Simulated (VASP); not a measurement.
# Hf (P4/mmm) in VASP: single point with PBEsol+D3(BJ)

Aim: the single point of Hf with PBEsol+D3(BJ).

Program: VASP 6.6.1. These are calculated values, not measurements. Logs are shortened: lines on timing, memory, paths and dates and some standing lists are left out, and cuts for length are marked.

### 1 The cell of the first run

The structure is tetragonal, space group P4/mmm (No. 123). Conventional cell: a = 3.106 Å, b = 3.106 Å, c = 3.634 Å, α = 90.00°, β = 90.00°, γ = 90.00°. Hf (site symmetry 4/mmm) has 6 Hf at 3.11 to 3.63 Å within 4.1 Å.

### 2 Single point, PBEsol+D3(BJ)

INCAR

```
SYSTEM = Hf
  PREC = Accurate
  ENCUT = 500
  EDIFF = 1E-6
  ISMEAR = 0
  SIGMA = 0.15
  LREAL = .FALSE.
  LASPH = .TRUE.
  NELM = 120
  ALGO = Normal
  ISIF = 2
  LWAVE = .FALSE.
  LCHARG = .FALSE.
  GGA = PS
  IVDW = 12
  NBANDS = 11
  GGA_COMPAT = .FALSE.
```

KPOINTS

```
regular mesh
0
G
  7 7 6
  0 0 0
```

POSCAR

```
Hf
1.0
    3.1063002900      0.0000000000      0.0000000000
    0.0000000000      3.1063002900      0.0000000000
    0.0000000000      0.0000000000      3.6341420000
Hf
1
Direct
    0.5000000000      0.5000000000      0.0000000000
```

Potentials or basis: VASP PAW PBE potentials, release 64 (Hf_pv).

The run is started by

```
cat potpaw_PBE.64/Hf_pv/POTCAR > POTCAR
mpirun -np 1 vasp_std > vasp.out
```

OUTCAR:

```text
SYSTEM = Hf
   PREC = Accurate
   ENCUT = 500
   EDIFF = 1E-6
   ISMEAR = 0
   LREAL = .FALSE.
   LASPH = .TRUE.
   NELM = 120
   ISIF = 2
   GGA = PS
   IVDW = 12
 IVDW          = 12

 ion  position               nearest neighbor table
   1  0.500  0.500  0.000-

  LATTYP: Found a simple tetragonal cell.
 ALAT       =     3.1063002900
 C/A-ratio  =     1.1699261696

  Lattice vectors:

 A1 = (   3.1063002900,   0.0000000000,   0.0000000000)
 A2 = (   0.0000000000,   3.1063002900,   0.0000000000)
 A3 = (   0.0000000000,   0.0000000000,   3.6341420000)

Analysis of symmetry for initial positions (statically):
=====================================================================
 Subroutine PRICEL returns:
 Original cell was already a primitive cell.

 Routine SETGRP: Setting up the symmetry group for a
 simple tetragonal supercell.

 Subroutine GETGRP returns: Found 16 space group operations
 (whereof 16 operations were pure point group operations)
 out of a pool of 16 trial point group operations.

The static configuration has the point symmetry D_4h.

Analysis of symmetry for dynamics (positions and initial velocities):
=====================================================================
 Subroutine PRICEL returns:
 Original cell was already a primitive cell.

 Routine SETGRP: Setting up the symmetry group for a
 simple tetragonal supercell.

 Subroutine GETGRP returns: Found 16 space group operations
 (whereof 16 operations were pure point group operations)
 out of a pool of 16 trial point group operations.

The dynamic configuration has the point symmetry D_4h.

 Subroutine INISYM returns: Found 16 space group operations
 (whereof 16 operations are pure point group operations),
 and found     1 'primitive' translations

----------------------------------------------------------------------------------------

                                     Primitive cell

  volume of cell :      35.0662

  direct lattice vectors                    reciprocal lattice vectors
     3.106300290  0.000000000  0.000000000     0.321926378  0.000000000  0.000000000
     0.000000000  3.106300290  0.000000000     0.000000000  0.321926378  0.000000000
     0.000000000  0.000000000  3.634142000     0.000000000  0.000000000  0.275168114

  length of vectors
     3.106300290  3.106300290  3.634142000     0.321926378  0.321926378  0.275168114

  position of ions in fractional coordinates (direct lattice)
     0.500000000  0.500000000  0.000000000

  ion indices of the primitive-cell ions
   primitive index   ion index
                 1           1

----------------------------------------------------------------------------------------

 KPOINTS: regular mesh

Automatic generation of k-mesh.
 Grid dimensions read from file:
 generate k-points for:    7    7    6

 Generating k-lattice:

  Cartesian coordinates                     Fractional coordinates (reciprocal lattice)
     0.045989483  0.000000000  0.000000000     0.142857143  0.000000000  0.000000000
     0.000000000  0.045989483  0.000000000     0.000000000  0.142857143  0.000000000
     0.000000000  0.000000000  0.045861352     0.000000000  0.000000000  0.166666667

  Length of vectors
     0.045989483  0.045989483  0.045861352

  Shift w.r.t. Gamma in fractional coordinates (k-lattice)
     0.000000000  0.000000000  0.000000000

 Subroutine IBZKPT returns following result:
 ===========================================

 Found     40 irreducible k-points:

 Following reciprocal coordinates:
            Coordinates               Weight
  0.000000  0.000000  0.000000      1.000000
  0.142857  0.000000  0.000000      4.000000
  0.285714  0.000000  0.000000      4.000000
  0.428571  0.000000  0.000000      4.000000
  0.142857  0.142857  0.000000      4.000000
  0.285714  0.142857  0.000000      8.000000
[... 16 lines left out ...]
  0.285714  0.000000  0.333333      8.000000
  0.428571  0.000000  0.333333      8.000000
 [... further k-points ...]
   k-points           NKPTS =     40   k-points in BZ     NKDIM =     40   number of bands    NBANDS=     11
   number of dos      NEDOS =    301   number of ions     NIONS =      1
   total plane-waves  NPLWV =  16128
   dimension x,y,z NGX =    24 NGY =   24 NGZ =   28
   dimension x,y,z NGXF=    48 NGYF=   48 NGZF=   56
   ions per type =               1
   NGX,Y,Z   is equivalent  to a cutoff of  12.84, 12.84, 12.81 a.u.
   NGXF,Y,Z  is equivalent  to a cutoff of  25.69, 25.69, 25.62 a.u.
 SYSTEM =  Hf
   PREC   = accura    normal or accurate (medium, high low for compatibility)
   ISTART =      0    job   : 0-new  1-cont  2-samecut
   ICHARG =      2    charge: 1-file 2-atom 10-const
   ISPIN  =      1    spin polarized calculation?
   LNONCOLLINEAR =      F non collinear calculations
   LSORBIT =      F    spin-orbit coupling
   LASPH  =      T    aspherical Exc in radial PAW
   ENCUT  =  500.0 eV  36.75 Ry    6.06 a.u.   5.66  5.66  6.63*2*pi/ulx,y,z
   NELM   =    120;   NELMIN=  2; NELMDL= -5     # of ELM steps
   EDIFF  = 0.1E-05   stopping-criterion for ELM
   LREAL  =      F    real-space projection
   EDIFFG = 0.1E-04   stopping-criterion for IOM
   NSW    =      0    number of steps for IOM
   IBRION =     -1    ionic relax: 0-MD 1-quasi-New 2-CG
   NFREE  =      0    steps in history (QN), initial steepest desc. (CG)
   ISIF   =      2    stress and relaxation
   ISYM   =      2    0-nonsym 1-usesym 2-fastsym
   POTIM  = 0.5000    time-step for ionic-motion
   TEBEG  =    0.0;   TEEND  =   0.0 temperature during run
   PSTRESS=    0.0 pullay stress
   NELECT =      10.0000    total number of electrons
   NUPDOWN=      -1.0000    fix difference up-down
   EMIN   =  10.00;   EMAX   =-10.00  energy-range for DOS
   EFERMI =   0.00;   METHOD = LEGACY
   ISMEAR =     0;   SIGMA  =   0.15  broadening in eV -4-tet -1-fermi 0-gaus
   EFERMI_NEDOS =   21; number of points for ismear=-14 and -15
   IALGO  =     38    algorithm
   IMIX   =      4    mixing-type and parameters
     AMIX     =   0.40;   BMIX     =  1.00
     AMIX_MAG =   1.60;   BMIX_MAG =  1.00
  volume/ion in A,a.u.               =      35.07       236.64
  Fermi-wavevector in a.u.,A,eV,Ry     =   1.077569  2.036311 15.798483  1.161156
  Thomas-Fermi vector in A             =   2.213485
   LORBIT       =      0    0 simple, 1 ext, 2 COOP (PROOUT), +10 PAW based schemes
   GGA     = PS    functional components
   LHFCALC =     F    Hartree Fock is set to
   AEXX    =    0.0000 exact exchange contribution
   IVDW    =    12    specifies the selected vdW correction
   LEPSILON=     F    determine dielectric tensor
   LRPA    =     F    only Hartree local field effects (RPA)
 non-spin polarized calculation
 Gauss-broadening in eV      SIGMA  =   0.15
  energy-cutoff  :      500.00
  volume of cell :       35.07
 maximum number of plane-waves:       921
 NGX is ok and might be reduce to    24
   NGX = 11   NGY = 11   NGZ = 13

 number of electron      10.0000002 magnetization

 Free energy of the ion-electron system (eV)
  ---------------------------------------------------
  ext. energy  EPLUGINS =         0.00000000
  ---------------------------------------------------
  free energy    TOTEN  =        -8.64334534 eV

  energy without entropy =       -8.61901870  energy(sigma->0) =       -8.63118202

 E-fermi :   1.7375     XC(G=0):  -9.3658

 val. band max:        1.7238739955   @ k =   0.1429   0.1429   0.5000
 cond. band min:       1.7600935629   @ k =   0.2857   0.1429   0.1667
 fundamental gap:      0.0362195674
 Fermi energy:         1.7375167054

 k-point     1 :       0.0000    0.0000    0.0000
  band No.  band energies     occupation
      1     -29.4888      2.00000
      2     -29.0904      2.00000
      3     -29.0904      2.00000
      4      -3.7113      2.00000
      5       0.8036      2.00000
      6       0.8984      2.00000
      7       5.8735      0.00000
      8       5.8735      0.00000
      9       6.8410      0.00000
     10       9.1479      0.00000
     11      13.2994      0.00000

 k-point     2 :       0.1429    0.0000    0.0000
  band No.  band energies     occupation
      1     -29.4801      2.00000
      2     -29.1848      2.00000
      3     -29.0825      2.00000
      4      -3.2809      2.00000
      5       0.9892      2.00000
      6       1.2279      2.00000
      7       4.9456      0.00000
      8       5.9321      0.00000
      9       6.2116      0.00000
     10      10.2322      0.00000
     11      11.0037      0.00000

 k-point     3 :       0.2857    0.0000    0.0000
  band No.  band energies     occupation
      1     -29.4604      2.00000
      2     -29.3916      2.00000
      3     -29.0650      2.00000
      4      -2.1861      2.00000
      5       1.3222      1.99991
      6       1.9992      0.01360
      7       3.6638      0.00000
      8       5.1431      0.00000
      9       6.0675      0.00000
     10       8.8839      0.00000
     11      11.9636      0.00000

 k-point     4 :       0.4286    0.0000    0.0000
  band No.  band energies     occupation
      1     -29.5524      2.00000
      2     -29.4446      2.00000
      3     -29.0508      2.00000
      4      -0.9763      2.00000
      5       1.6388      1.64788
      6       1.9925      0.01621
      7       2.9231      0.00000
      8       4.4702      0.00000
      9       6.1804      0.00000
     10       8.8306      0.00000
     11      12.1735      0.00000

 k-point     5 :       0.1429    0.1429    0.0000
  band No.  band energies     occupation
      1     -29.4714      2.00000
      2     -29.1797      2.00000
      3     -29.1729      2.00000
      4      -2.8487      2.00000
      5       1.3326      1.99987
      6       1.4110      1.99792
      7       4.8048      0.00000
      8       5.3282      0.00000
      9       5.4663      0.00000
     10      11.2581      0.00000
     11      11.4097      0.00000
[... 211 lines left out ...]
 k-point    21 :       0.0000    0.0000    0.3333
  band No.  band energies     occupation
      1     -29.5633      2.00000
      2     -29.0854      2.00000
      3     -29.0854      2.00000
      4      -2.5044      2.00000
      5       0.9852      2.00000
      6       1.0873      2.00000
      7       5.0748      0.00000
      8       5.0748      0.00000
      9       6.2680      0.00000
     10       6.8928      0.00000
     11      13.7718      0.00000

 k-point    22 :       0.1429    0.0000    0.3333
  band No.  band energies     occupation
      1     -29.5536      2.00000
      2     -29.1792      2.00000
      3     -29.0777      2.00000
      4      -2.0544      2.00000
      5       1.0945      2.00000
      6       1.4095      1.99802
      7       4.2546      0.00000
      8       5.1560      0.00000
      9       6.3068      0.00000
     10       6.9260      0.00000
     11      13.0463      0.00000

 k-point    23 :       0.2857    0.0000    0.3333
  band No.  band energies     occupation
      1     -29.5319      2.00000
      2     -29.3845      2.00000
      3     -29.0603      2.00000
      4      -1.0103      2.00000
      5       1.0444      2.00000
      6       2.5524      0.00000
      7       3.3806      0.00000
      8       5.2354      0.00000
      9       5.3887      0.00000
     10       7.6774      0.00000
     11      10.7352      0.00000

 k-point    24 :       0.4286    0.0000    0.3333
  band No.  band energies     occupation
      1     -29.5443      2.00000
      2     -29.5143      2.00000
      3     -29.0462      2.00000
      4       0.0009      2.00000
      5       0.7012      2.00000
      6       3.1043      0.00000
      7       3.7945      0.00000
      8       4.6031      0.00000
      9       5.5232      0.00000
     10       7.9901      0.00000
     11       9.9317      0.00000

 [... further k-points ...]

------------------------ aborting loop because EDIFF is reached ----------------------------------------

 Edisp (eV)   -0.32296

 E8    (eV) :    -0.2435

  FORCE on cell =-STRESS in cart. coord.  units (eV):
  Direction    XX          YY          ZZ          XY          YZ          ZX
  --------------------------------------------------------------------------------------
  -------------------------------------------------------------------------------------
  Total      -3.51691    -3.51691    -3.69784     0.00000     0.00000    -0.00000
  in kB    -160.68808  -160.68808  -168.95442     0.00000     0.00000    -0.00000
  external pressure =     -163.44 kB  Pullay stress =        0.00 kB

 VOLUME and BASIS-vectors are now :
 -----------------------------------------------------------------------------
  energy-cutoff  :      500.00
  volume of cell :       35.07
      direct lattice vectors                 reciprocal lattice vectors
     3.106300290  0.000000000  0.000000000     0.321926378  0.000000000  0.000000000
     0.000000000  3.106300290  0.000000000     0.000000000  0.321926378  0.000000000
     0.000000000  0.000000000  3.634142000     0.000000000  0.000000000  0.275168114

 POSITION                                       TOTAL-FORCE (eV/Angst)
 -----------------------------------------------------------------------------------
      1.55315      1.55315      0.00000         0.000000      0.000000      0.000000
 -----------------------------------------------------------------------------------
    total drift:                                0.000000     -0.000000     -0.000000

  FREE ENERGIE OF THE ION-ELECTRON SYSTEM (eV)
  ---------------------------------------------------
  free  energy   TOTEN  =        -8.9663033610 eV

  energy  without entropy=       -8.9419767158  energy(sigma->0) =       -8.95414004
```

Run time: 15 s. Hardware: 1 thread of Intel Xeon 8259CL, shared host; peak memory 0.16 GiB.

Results:

```
Free energy                : -8.9663 eV
Pressure                   : -16.3 GPa
Band gap on the k mesh     : zero (band 5 reaches 2.20 eV, above the bottom of band 6 at 0.90 eV)
Dispersion energy per atom : -0.323 eV
```

Stress tensor (GPa, compression positive):
```
-16.07   0.00   0.00
  0.00 -16.07   0.00
  0.00   0.00 -16.90
```

Caveat: three body term missing; the PAW data sets were made with another functional, which shifts forces and pressure a little; spin-orbit coupling is left out, which moves the levels of the heavy elements; pairwise dispersion overbinds metals, which lowers pressure and volume.
